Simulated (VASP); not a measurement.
Wanted: the native input for a VASP 6.6.1 run.

```
Task                   : relaxation of cell and atoms
Functional             : PBEsol
Potentials or basis    : VASP PAW PBE potentials, release 64 (Ti_sv)
Cutoff                 : 500 eV
k mesh                 : 9 × 9 × 9
Occupations            : methfessel-paxton, width 0.05 eV
Spin                   : no spin polarisation
Dipole correction      : no
Further INCAR settings : ALGO = Normal; EDIFF = 1e-07; IBRION = 2; EDIFFG = -0.01; NSW = 60; ISIF = 3
```

The structure of Ti lies in POSCAR:

```
Ti
1.0
   -1.6410000000      1.6410000000      1.6410000000
    1.6410000000     -1.6410000000      1.6410000000
    1.6410000000      1.6410000000     -1.6410000000
Ti
1
Direct
    0.0000000000      0.0000000000      0.0000000000
```

This isn't the form of Ti at room conditions, which is hcp.

These files were run (other wordings do the same):

INCAR

```
SYSTEM = Ti
PREC = Accurate
ENCUT = 500
EDIFF = 1E-7
ISMEAR = 1
SIGMA = 0.05
LREAL = .False.
LASPH = .True.
NELM = 120
ALGO = Normal
ISIF = 3
LWAVE = .False.
LCHARG = .False.
GGA = PS
IBRION = 2
NSW = 60
EDIFFG = -0.01
GGA_COMPAT = .False.
NELMIN = 4
```

KPOINTS

```
regular mesh
0
Gamma
  9 9 9
  0 0 0
```

Potentials or basis: VASP PAW PBE potentials, release 64 (Ti_sv).

Run with:

```bash
$ cat potpaw_PBE.64/Ti_sv/POTCAR > POTCAR
$ mpirun -np 1 vasp_std > vasp.out
```

Results of the run:

The relaxed volume is 16.55 Å³/atom, the relaxed cell is a = 2.781 Å, b = 2.781 Å, c = 2.781 Å, α = 109.47°, β = 109.47°, γ = 109.47° and the space group after relaxing (to 0.1 Å) is Im-3m (No. 229). The energy gained by relaxing is 24.5 meV/atom. The ionic steps are 3 and the pressure after relaxing is 0.0 GPa. The band gap on the k mesh is zero (bands 6 and 7 overlap by 1.61 eV).

Caveat: the PAW data sets were made with another functional, which shifts forces and pressure a little.

Run time: 17 s on 1 thread of Intel Xeon 8481C, with other jobs on the host, peak memory 0.15 GiB.
